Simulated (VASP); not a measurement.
A run of VASP 6.6.1 is set up as follows.

INCAR

```
ALGO = Normal ; EDIFF = 1E-7
ENCUT = 520 ; GGA = PS
ISIF = 2 ; ISMEAR = 0
LASPH = True ; LCHARG = False
LREAL = False ; LWAVE = False
NBANDS = 27 ; NELM = 100
PREC = Accurate ; SIGMA = 0.05
```

KPOINTS

```
k-points
0
Gamma
  4 4 4
```

Contents of POSCAR:

```
NaVS3
1.0
    4.7600000000      0.0000000000      0.0000000000
    0.0000000000      4.7600000000      0.0000000000
    0.0000000000      0.0000000000      4.7600000000
Na V S
1 1 3
Direct
    0.0000000000      0.0000000000      0.0000000000
    0.5000000000      0.5000000000      0.5000000000
    0.5000000000      0.5000000000      0.0000000000
    0.5000000000      0.0000000000      0.5000000000
    0.0000000000      0.5000000000      0.5000000000
```

Potentials or basis: VASP PAW PBE potentials, release 64 (Na_pv, V_sv, S).

The run is started by

```bash
$ cat potpaw_PBE.64/Na_pv/POTCAR potpaw_PBE.64/V_sv/POTCAR potpaw_PBE.64/S/POTCAR > POTCAR
$ mpirun -np 1 vasp_std > vasp.out
```

Q: Predict the pressure.

A: -7.8 GPa.

Q: Estimate the band gap on the k mesh.

A: Zero (band 19 reaches 3.68 eV, above the bottom of band 20 at 2.72 eV).

Caveat: the PAW data sets were made with another functional, which shifts forces and pressure a little; the run has no spin polarisation. With open d or f shells a metallic result of PBEsol can be an artefact of self-interaction; +U or a hybrid may open a gap.

The PBEsol single point behind this (5 atoms in its input) took 52 s of wall time on one MPI rank of AMD EPYC 7R43 (Zen 3). The host was shared, so the time is rough.
